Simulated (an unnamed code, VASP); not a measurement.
**Two plane-wave programs on Pd**

```
Pd
1.0
     0.00000    1.96873    1.96873
     1.96873    0.00000    1.96873
     1.96873    1.96873    0.00000
Pd
1
Direct
  0.00000 0.00000 0.00000
```

Alike in both runs: task single point; functional PBE; k mesh 18 × 18 × 18; occupations gaussian, width 0.1 eV; no spin polarisation.

```csv
,VASP,unnamed code
version,VASP 6.6.1,unnamed code
potentials or method,"VASP PAW PBE potentials, release 64 (Pd)","scalar-relativistic, plane waves, PAW"
plane-wave cutoff (eV),520,420
valence electrons in the cell,10,18
```

```tsv
	VASP	unnamed code	unnamed code less VASP
gap on the k mesh at the Fermi level (eV)	none	none	-
pressure (GPa)	0.4	0.6	+0.20
```

A gap of «none» marks a metal or a gap that the smearing closes. With one functional, cell and mesh, what is left measures potentials, basis and numerics. VASP's potentials hold 10 valence electrons a cell and the unnamed code's 18, so a difference there can come from the potentials and not from the codes.

How long it took:

|  | VASP | unnamed code |
| --- | --- | --- |
| wall time | not given | 6.2 s |
| run on | 1 core | 1 thread |
| processor | Intel Xeon 6975P-C (Granite Rapids) | not recorded |
| launch command | `mpirun -np 1 vasp_std > vasp.out` | `dft run input.yaml --threads 1 --pin off --max-ram 1331MiB --backend cpu --events-out ev --progress --plain --runs-dir out` |

Each run was timed once on a shared host, so it is rough. A run may also have computed things that aren't shown. The unnamed code was a development build.
